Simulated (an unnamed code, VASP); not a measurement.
Si in VASP and in the unnamed code

Contents of INCAR:

```
SYSTEM = Si
PREC = Accurate
ENCUT = 520
EDIFF = 1E-6
ISMEAR = 0
SIGMA = 0.03
LREAL = .FALSE.
LASPH = .TRUE.
NELM = 80
ALGO = Normal
ISIF = 2
LWAVE = .FALSE.
LCHARG = .FALSE.
NBANDS = 16
```

File KPOINTS:

```
Automatic mesh
0
G
  12 12 12
  0 0 0
```

POSCAR

```
Si
1.0
   -3.0469726728      3.0469726728      2.2898274277
    3.0469726728     -3.0469726728      2.2898274277
    3.0469726728      3.0469726728     -2.2898274277
Si
4
Direct
    0.1788010600      0.1788010600      0.3576021200
    0.8211989400      0.8211989400      0.6423978800
    0.1788010600      0.8211989400      0.0000000000
    0.8211989400      0.1788010600      0.0000000000
```

Input for the unnamed code:

```yaml
crystal:
  lattice:
    - [-3.0469726728, 3.0469726728, 2.2898274277]
    - [3.0469726728, -3.0469726728, 2.2898274277]
    - [3.0469726728, 3.0469726728, -2.2898274277]
  atoms:
    - { symbol: Si, position: [0.17880106, 0.17880106, 0.35760212] }
    - { symbol: Si, position: [0.82119894, 0.82119894, 0.64239788] }
    - { symbol: Si, position: [0.17880106, 0.82119894, 0.0] }
    - { symbol: Si, position: [0.82119894, 0.17880106, 0.0] }
basis:
  ecutwfc: 420
kpoints:
  mp_grid: { grid: [12, 12, 12] }
hamiltonian:
  xc: lda
scf:
  occupations: { method: gaussian, width: 0.03 }
output:
  forces: true
  stress: true
  eigenvalues: true
```

Alike in both runs: task single point; functional LDA; k mesh 12 × 12 × 12; occupations gaussian, width 0.03 eV; no spin polarisation.

|  | VASP | unnamed code |
| --- | --- | --- |
| version | VASP 6.6.1 | unnamed code |
| potentials or method | VASP PAW LDA potentials, release 64 (Si) | scalar-relativistic, plane waves, PAW |
| plane-wave cutoff (eV) | 520 | 420 |
| valence electrons in the cell | 16 | 16 |

The unnamed code gave:

```
gap on the k mesh at the Fermi level (eV)                     : none
pressure (GPa)                                                : 3.2
traceless stress, the component that is largest in VASP (GPa) : -24.08
rms of the force components (eV/Å)                            : 1.980
```

**Question.** Estimate VASP's values.

**Answer.** gap on the k mesh at the Fermi level (eV): none; pressure (GPa): 3.2; traceless stress, the component that is largest in VASP (GPa): -24.15; rms of the force components (eV/Å): 1.987.

LDA's correlation is that of Perdew and Zunger in VASP and of Perdew and Wang (1992) in the unnamed code. Atom by atom the forces differ by 0.007 eV/Å (rms over components). A gap of «none» marks a metal or a gap that the smearing closes.

Cost of the runs:

|  | VASP | unnamed code |
| --- | --- | --- |
| wall time | not given | 23 s |
| run on | 1 core | 1 thread |
| processor | Intel Xeon 6975P-C (Granite Rapids) | Intel Xeon at 2.5 GHz (Skylake/Cascade Lake) |
| launch command | `mpirun -np 1 vasp_std > vasp.out` | `dft run input.yaml --threads 1 --pin off --max-ram 2560MiB --backend cpu --events-out ev --progress --plain --runs-dir out` |

Each time is that of a single run on a shared host, so it is rough. A run may also have computed things that aren't shown. The unnamed code was a development build.
